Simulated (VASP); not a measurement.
**ScTiTe3: single point with PBE**

The system is ScTiTe3.

```
CELL_PARAMETERS angstrom
5.30812 0.00000 0.00000
0.00000 5.30812 0.00000
0.00000 0.00000 5.30812
ATOMIC_POSITIONS crystal
Sc 0.00000 0.00000 0.00000
Ti 0.50000 0.50000 0.50000
Te 0.50000 0.50000 0.00000
Te 0.00000 0.50000 0.50000
Te 0.50000 0.00000 0.50000
```

The cell was generated, and may not be a known phase.

```
Program             : VASP 6.6.1
Task                : single point
Functional          : PBE
Potentials or basis : VASP PAW PBE potentials, release 64 (Sc_sv, Ti_sv, Te)
Cutoff              : 500 eV
k mesh              : 4 × 4 × 4
Occupations         : gaussian, width 0.1 eV
Spin                : no spin polarisation
```

```yaml
Pressure: 0.3 GPa
Band_gap_on_the_k_mesh: zero (an odd number of electrons rules out a gap without spin polarisation)
```

Levels at points of the mesh, in eV from the Fermi level:
```csv
k point,band 18,band 19,band 20,band 21,band 22,band 23
"(0.00, 0.00, 0.00)",-0.69,-0.69,-0.69,-0.41,-0.41,-0.41
"(0.50, 0.00, 0.00)",-2.45,-0.92,-0.92,-0.50,0.17,0.30
"(0.50, 0.50, 0.00)",-2.54,-2.54,-0.25,0.14,0.33,0.42
"(0.50, 0.50, 0.50)",-0.60,0.35,0.35,0.35,0.38,0.38
```

Run time: 66 s on 1 thread of Intel(R) Xeon(R) Processor (Emerald Rapids) (shared host), peak memory 0.26 GiB.

Caveat: spin-orbit coupling is left out, which moves the levels of the heavy elements; an odd number of electrons without spin polarisation forces a metal; a magnetic or distorted state may lie lower.
